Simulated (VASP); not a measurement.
# ReC3 (Pm-3m) in VASP: notebook

Runs on ReC3. Level: PBE. Tasks: relaxation of cell and atoms, single point.

All numbers are computed with VASP 6.6.1; they aren't measurements. Logs are shortened: lines on timing, memory, paths and dates and some standing lists are left out, and cuts for length are marked.

### 1 The cell of the first run

It takes space group Pm-3m (No. 221, cubic). Conventional cell: a = 3.604 Å, b = 3.604 Å, c = 3.604 Å, α = 90.00°, β = 90.00°, γ = 90.00°. Re (site symmetry m-3m) has 6 C at 1.80 Å within 2.4 Å. C (site symmetry 4/mmm) has 2 Re at 1.80 Å within 2.4 Å.

### 2 Relaxation of cell and atoms, PBE

Contents of INCAR:

```
  ALGO = Normal
  EDIFF = 1E-7
  EDIFFG = -0.04
  ENCUT = 600
  GGA = PE
  GGA_COMPAT = F
  IBRION = 2
  ISIF = 3
  ISMEAR = 0
  LASPH = T
  LCHARG = F
  LREAL = F
  LWAVE = F
  NELM = 120
  NELMIN = 4
  NSW = 90
  PREC = Accurate
  SIGMA = 0.1
```

Contents of KPOINTS:

```
k-points
0
Gamma
  6 6 6
```

Contents of POSCAR:

```
ReC3
1.0
    3.6042852065      0.0000000000      0.0000000000
    0.0000000000      3.6042852065      0.0000000000
    0.0000000000      0.0000000000      3.6042852065
Re C
1 3
Direct
    0.0000000000      0.0000000000      0.0000000000
    0.5000000000      0.0000000000      0.0000000000
    0.0000000000      0.5000000000      0.0000000000
    0.0000000000      0.0000000000      0.5000000000
```

Potentials or basis: VASP PAW PBE potentials, release 64 (Re, C).

Started as:

```bash
> cat potpaw_PBE.64/Re/POTCAR potpaw_PBE.64/C/POTCAR > POTCAR
> mpirun -np 1 vasp_std > vasp.out
```

OUTCAR:

```text
EDIFF = 1E-7
   EDIFFG = -0.04
   ENCUT = 600
   GGA = PE
   IBRION = 2
   ISIF = 3
   ISMEAR = 0
   LASPH = T
   LREAL = F
   NELM = 120
   NELMIN = 4
   NSW = 90
   PREC = Accurate

 ion  position               nearest neighbor table
   1  0.000  0.000  0.000-   2 1.80   3 1.80   4 1.80   4 1.80   3 1.80   2 1.80
   2  0.500  0.000  0.000-   1 1.80   1 1.80
   3  0.000  0.500  0.000-   1 1.80   1 1.80
   4  0.000  0.000  0.500-   1 1.80   1 1.80

  LATTYP: Found a simple cubic cell.
 ALAT       =     3.6042852065

  Lattice vectors:

 A1 = (   3.6042852065,   0.0000000000,   0.0000000000)
 A2 = (   0.0000000000,   3.6042852065,   0.0000000000)
 A3 = (   0.0000000000,   0.0000000000,   3.6042852065)

Analysis of symmetry for initial positions (statically):
=====================================================================
 Subroutine PRICEL returns:
 Original cell was already a primitive cell.

 Routine SETGRP: Setting up the symmetry group for a
 simple cubic supercell.

 Subroutine GETGRP returns: Found 48 space group operations
 (whereof 48 operations were pure point group operations)
 out of a pool of 48 trial point group operations.

The static configuration has the point symmetry O_h .

Analysis of symmetry for dynamics (positions and initial velocities):
=====================================================================
 Subroutine PRICEL returns:
 Original cell was already a primitive cell.

 Routine SETGRP: Setting up the symmetry group for a
 simple cubic supercell.

 Subroutine GETGRP returns: Found 48 space group operations
 (whereof 48 operations were pure point group operations)
 out of a pool of 48 trial point group operations.

The dynamic configuration has the point symmetry O_h .

 Subroutine INISYM returns: Found 48 space group operations
 (whereof 48 operations are pure point group operations),
 and found     1 'primitive' translations

----------------------------------------------------------------------------------------

                                     Primitive cell

  volume of cell :      46.8228

  direct lattice vectors                    reciprocal lattice vectors
     3.604285207  0.000000000  0.000000000     0.277447522  0.000000000  0.000000000
     0.000000000  3.604285207  0.000000000     0.000000000  0.277447522  0.000000000
     0.000000000  0.000000000  3.604285207     0.000000000  0.000000000  0.277447522

  length of vectors
     3.604285207  3.604285207  3.604285207     0.277447522  0.277447522  0.277447522

  position of ions in fractional coordinates (direct lattice)
     0.000000000  0.000000000  0.000000000
     0.500000000  0.000000000  0.000000000
     0.000000000  0.500000000  0.000000000
     0.000000000  0.000000000  0.500000000

  ion indices of the primitive-cell ions
   primitive index   ion index
                 1           1
                 2           2
                 3           3
                 4           4

----------------------------------------------------------------------------------------

 KPOINTS: k-points

Automatic generation of k-mesh.
 Grid dimensions read from file:
 generate k-points for:    6    6    6

 Generating k-lattice:

  Cartesian coordinates                     Fractional coordinates (reciprocal lattice)
     0.046241254  0.000000000  0.000000000     0.166666667  0.000000000  0.000000000
     0.000000000  0.046241254  0.000000000     0.000000000  0.166666667  0.000000000
     0.000000000  0.000000000  0.046241254     0.000000000  0.000000000  0.166666667

  Length of vectors
     0.046241254  0.046241254  0.046241254

  Shift w.r.t. Gamma in fractional coordinates (k-lattice)
     0.000000000  0.000000000  0.000000000

 Subroutine IBZKPT returns following result:
 ===========================================

 Found     20 irreducible k-points:

 Following reciprocal coordinates:
            Coordinates               Weight
  0.000000  0.000000  0.000000      1.000000
  0.166667  0.000000  0.000000      6.000000
  0.333333  0.000000  0.000000      6.000000
  0.500000  0.000000  0.000000      3.000000
  0.166667  0.166667  0.000000     12.000000
  0.333333  0.166667  0.000000     24.000000
[... 12 lines left out ...]
  0.500000  0.500000  0.333333      6.000000
  0.500000  0.500000  0.500000      1.000000
   k-points           NKPTS =     20   k-points in BZ     NKDIM =     20   number of bands    NBANDS=     13
   number of dos      NEDOS =    301   number of ions     NIONS =      4
   total plane-waves  NPLWV =  27000
   dimension x,y,z NGX =    30 NGY =   30 NGZ =   30
   dimension x,y,z NGXF=    60 NGYF=   60 NGZF=   60
   ions per type =               1   3
   NGX,Y,Z   is equivalent  to a cutoff of  13.84, 13.84, 13.84 a.u.
   NGXF,Y,Z  is equivalent  to a cutoff of  27.67, 27.67, 27.67 a.u.
 SYSTEM =  unknown system
   PREC   = accura    normal or accurate (medium, high low for compatibility)
   ISTART =      0    job   : 0-new  1-cont  2-samecut
   ICHARG =      2    charge: 1-file 2-atom 10-const
   ISPIN  =      1    spin polarized calculation?
   LNONCOLLINEAR =      F non collinear calculations
   LSORBIT =      F    spin-orbit coupling
   LASPH  =      T    aspherical Exc in radial PAW
   ENCUT  =  600.0 eV  44.10 Ry    6.64 a.u.   7.20  7.20  7.20*2*pi/ulx,y,z
   NELM   =    120;   NELMIN=  4; NELMDL= -5     # of ELM steps
   EDIFF  = 0.1E-06   stopping-criterion for ELM
   LREAL  =      F    real-space projection
   EDIFFG = -.4E-01   stopping-criterion for IOM
   NSW    =     90    number of steps for IOM
   IBRION =      2    ionic relax: 0-MD 1-quasi-New 2-CG
   NFREE  =      1    steps in history (QN), initial steepest desc. (CG)
   ISIF   =      3    stress and relaxation
   ISYM   =      2    0-nonsym 1-usesym 2-fastsym
   POTIM  = 0.5000    time-step for ionic-motion
   TEBEG  =    0.0;   TEEND  =   0.0 temperature during run
   PSTRESS=    0.0 pullay stress
   NELECT =      19.0000    total number of electrons
   NUPDOWN=      -1.0000    fix difference up-down
   EMIN   =  10.00;   EMAX   =-10.00  energy-range for DOS
   EFERMI =   0.00;   METHOD = LEGACY
   ISMEAR =     0;   SIGMA  =   0.10  broadening in eV -4-tet -1-fermi 0-gaus
   EFERMI_NEDOS =   21; number of points for ismear=-14 and -15
   IALGO  =     38    algorithm
   IMIX   =      4    mixing-type and parameters
     AMIX     =   0.40;   BMIX     =  1.00
     AMIX_MAG =   1.60;   BMIX_MAG =  1.00
  volume/ion in A,a.u.               =      11.71        78.99
  Fermi-wavevector in a.u.,A,eV,Ry     =   1.212012  2.290370 19.986589  1.468973
  Thomas-Fermi vector in A             =   2.347509
   LORBIT       =      0    0 simple, 1 ext, 2 COOP (PROOUT), +10 PAW based schemes
   GGA     = PE    functional components
   LHFCALC =     F    Hartree Fock is set to
   AEXX    =    0.0000 exact exchange contribution
   IVDW    =     0    specifies the selected vdW correction
   LEPSILON=     F    determine dielectric tensor
   LRPA    =     F    only Hartree local field effects (RPA)
 conjugate gradient relaxation of ions
 non-spin polarized calculation
 Gauss-broadening in eV      SIGMA  =   0.10
  energy-cutoff  :      600.00
  volume of cell :       46.82
 maximum number of plane-waves:      1596
 NGX is ok and might be reduce to    30

--------------------------------------- Ionic step        1  -------------------------------------------

 number of electron      18.9999998 magnetization

 Free energy of the ion-electron system (eV)
  ---------------------------------------------------
  ext. energy  EPLUGINS =         0.00000000
  ---------------------------------------------------
  free energy    TOTEN  =       -26.73944900 eV

  energy without entropy =      -26.73138950  energy(sigma->0) =      -26.73541925

 E-fermi :   4.8209     XC(G=0): -10.7228

 val. band max:        4.7998435885   @ k =   0.3333   0.3333   0.0000
 cond. band min:       4.8796576786   @ k =   0.5000   0.3333   0.0000
 fundamental gap:      0.0798140901
 Fermi energy:         4.8209318084

 k-point     1 :       0.0000    0.0000    0.0000
  band No.  band energies     occupation
      1      -9.8718      2.00000
      2      -7.2631      2.00000
      3      -7.2631      2.00000
      4       1.6913      2.00000
      5       1.6913      2.00000
      6       1.6913      2.00000
      7       3.1045      2.00000
      8       3.1045      2.00000
      9       3.1045      2.00000
     10       4.9244      0.14327
     11       4.9244      0.14327
     12       4.9244      0.14321
     13       6.8552      0.00000
[... 765 lines left out ...]
 POSITION                                       TOTAL-FORCE (eV/Angst)
 -----------------------------------------------------------------------------------
      0.00000      0.00000      0.00000        -0.000000     -0.000000      0.000000
      2.02229     -0.00000      0.00000        -0.000000     -0.000000      0.000000
      0.00000      2.02229      0.00000         0.000000      0.000000      0.000000
     -0.00000     -0.00000      2.02229         0.000000      0.000000      0.000000
 -----------------------------------------------------------------------------------
    total drift:                                0.000000      0.000000      0.000000

  FREE ENERGIE OF THE ION-ELECTRON SYSTEM (eV)
  ---------------------------------------------------
  free  energy   TOTEN  =       -31.4056452621 eV

  energy  without entropy=      -31.4018668265  energy(sigma->0) =      -31.40375604

--------------------------------------- Ionic step        5  -------------------------------------------

 number of electron      18.9999999 magnetization

 Free energy of the ion-electron system (eV)
  ---------------------------------------------------
  ext. energy  EPLUGINS =         0.00000000
  ---------------------------------------------------
  free energy    TOTEN  =       -31.41714187 eV

  energy without entropy =      -31.41370915  energy(sigma->0) =      -31.41542551

 E-fermi :   1.9500     XC(G=0):  -9.2549

 val. band max:        1.9192255839   @ k =   0.3333   0.0000   0.0000
 cond. band min:       2.0182972546   @ k =   0.5000   0.1667   0.1667
 fundamental gap:      0.0990716707
 Fermi energy:         1.9500332752

 k-point     1 :       0.0000    0.0000    0.0000
  band No.  band energies     occupation
      1     -10.6747      2.00000
      2      -8.4277      2.00000
      3      -8.4277      2.00000
      4      -0.6601      2.00000
      5      -0.6601      2.00000
      6      -0.6601      2.00000
      7       0.8849      2.00000
      8       0.8849      2.00000
      9       0.8849      2.00000
     10       2.4039      0.00000
     11       2.4039      0.00000
     12       2.4039      0.00000
     13       3.3115      0.00000
[... 324 lines left out ...]
 POSITION                                       TOTAL-FORCE (eV/Angst)
 -----------------------------------------------------------------------------------
      0.00000      0.00000      0.00000         0.000000      0.000000      0.000000
      2.00967     -0.00000      0.00000        -0.000000      0.000000      0.000000
      0.00000      2.00967      0.00000        -0.000000     -0.000000      0.000000
     -0.00000     -0.00000      2.00967        -0.000000     -0.000000      0.000000
 -----------------------------------------------------------------------------------
    total drift:                               -0.000000      0.000000      0.000000

  FREE ENERGIE OF THE ION-ELECTRON SYSTEM (eV)
  ---------------------------------------------------
  free  energy   TOTEN  =       -31.4171418708 eV

  energy  without entropy=      -31.4137091534  energy(sigma->0) =      -31.41542551

 reached required accuracy - stopping structural energy minimisation
```

Run time: 2.8 min. Hardware: 1 thread of Intel Xeon (Emerald Rapids), shared host; peak memory 0.18 GiB.

What came out:

```yaml
Free_energy: -31.4171 eV
Relaxed_volume: 16.23 Å³/atom
Relaxed_cell: a = 4.019 Å, b = 4.019 Å, c = 4.019 Å, α = 90.00°, β = 90.00°, γ = 90.00°
Space_group_after_relaxing_to_0.1_Å: Pm-3m (No. 221)
Pressure_after_relaxing: 0.1 GPa
Band_gap_on_the_k_mesh: zero (an odd number of electrons rules out a gap without spin polarisation)
```

Final structure:
```yaml
crystal:
  lattice:
    - [4.01933, 0.00000, 0.00000]
    - [0.00000, 4.01933, 0.00000]
    - [0.00000, 0.00000, 4.01933]
  atoms:
    - { symbol: Re, position: [0.00000, 0.00000, 0.00000] }
    - { symbol: C, position: [0.50000, 0.00000, 0.00000] }
    - { symbol: C, position: [0.00000, 0.50000, 0.00000] }
    - { symbol: C, position: [0.00000, 0.00000, 0.50000] }
```

Levels at points of the mesh, in eV from the Fermi level:
| k point | band 6 | band 7 | band 8 | band 9 | band 10 | band 11 | band 12 | band 13 |
| --- | --- | --- | --- | --- | --- | --- | --- | --- |
| (0.00, 0.00, 0.00) | -2.61 | -1.07 | -1.07 | -1.07 | 0.45 | 0.45 | 0.45 | 1.36 |
| (0.50, 0.00, 0.00) | -3.45 | -1.85 | -1.85 | -1.02 | -0.99 | -0.18 | 1.12 | 1.12 |
| (0.50, 0.50, 0.00) | -5.37 | -3.37 | -3.37 | -0.78 | -0.49 | -0.49 | 2.22 | 3.93 |
| (0.50, 0.50, 0.50) | -5.84 | -5.23 | -5.23 | -5.23 | 2.25 | 2.25 | 2.25 | 4.11 |

Caveat: the volume moved by over 15 % at a fixed basis, so the end points are rough; spin-orbit coupling is left out, which moves the levels of the heavy elements; an odd number of electrons without spin polarisation forces a metal; a magnetic or distorted state may lie lower.

### 3 Single point, PBE

This run uses another cell than the first one, of 16.16 Å³/atom.

Contents of INCAR:

```
ALGO = Normal
EDIFF = 1E-6
ENCUT = 600
GGA = PE
GGA_COMPAT = False
ISIF = 2
ISMEAR = 0
LASPH = True
LCHARG = True
LELF = True
LREAL = False
LVHAR = True
LWAVE = False
NBANDS = 18
NELM = 120
PREC = Accurate
SIGMA = 0.1
```

Contents of KPOINTS:

```
k-points
0
Gamma
  12 12 12
```

Contents of POSCAR:

```
ReC3
1.0
    4.0133810319      0.0000000000      0.0000000000
    0.0000000000      4.0133810319      0.0000000000
    0.0000000000      0.0000000000      4.0133810319
Re C
1 3
Direct
    0.0000000000      0.0000000000      0.0000000000
    0.5000000000      0.0000000000      0.0000000000
    0.0000000000      0.5000000000      0.0000000000
    0.0000000000      0.0000000000      0.5000000000
```

Potentials or basis: VASP PAW PBE potentials, release 64 (Re, C).

Started as:

```bash
> cat potpaw_PBE.64/Re/POTCAR potpaw_PBE.64/C/POTCAR > POTCAR
> mpirun -np 1 vasp_std > vasp.out
```

Wall time 59 s (1 thread of Intel Xeon (Emerald Rapids), shared host); peak memory 0.25 GiB.

The run converged. Its results:

```
Free energy            : -31.3738 eV
Pressure               : 1.2 GPa
Band gap on the k mesh : zero (an odd number of electrons rules out a gap without spin polarisation)
```

Levels at points of the mesh, in eV from the Fermi level:
| k point | band 7 | band 8 | band 9 | band 10 | band 11 | band 12 |
| --- | --- | --- | --- | --- | --- | --- |
| (0.00, 0.00, 0.00) | -0.96 | -0.96 | -0.96 | 0.55 | 0.55 | 0.55 |
| (0.50, 0.00, 0.00) | -1.75 | -1.75 | -0.91 | -0.90 | -0.08 | 1.22 |
| (0.50, 0.50, 0.00) | -3.28 | -3.28 | -0.66 | -0.40 | -0.40 | 2.33 |
| (0.50, 0.50, 0.50) | -5.15 | -5.15 | -5.15 | 2.36 | 2.36 | 2.36 |

Caveat: spin-orbit coupling is left out, which moves the levels of the heavy elements; an odd number of electrons without spin polarisation forces a metal; a magnetic or distorted state may lie lower.

The gap in the log of VASP goes by the Fermi energy; the results here count the filled bands.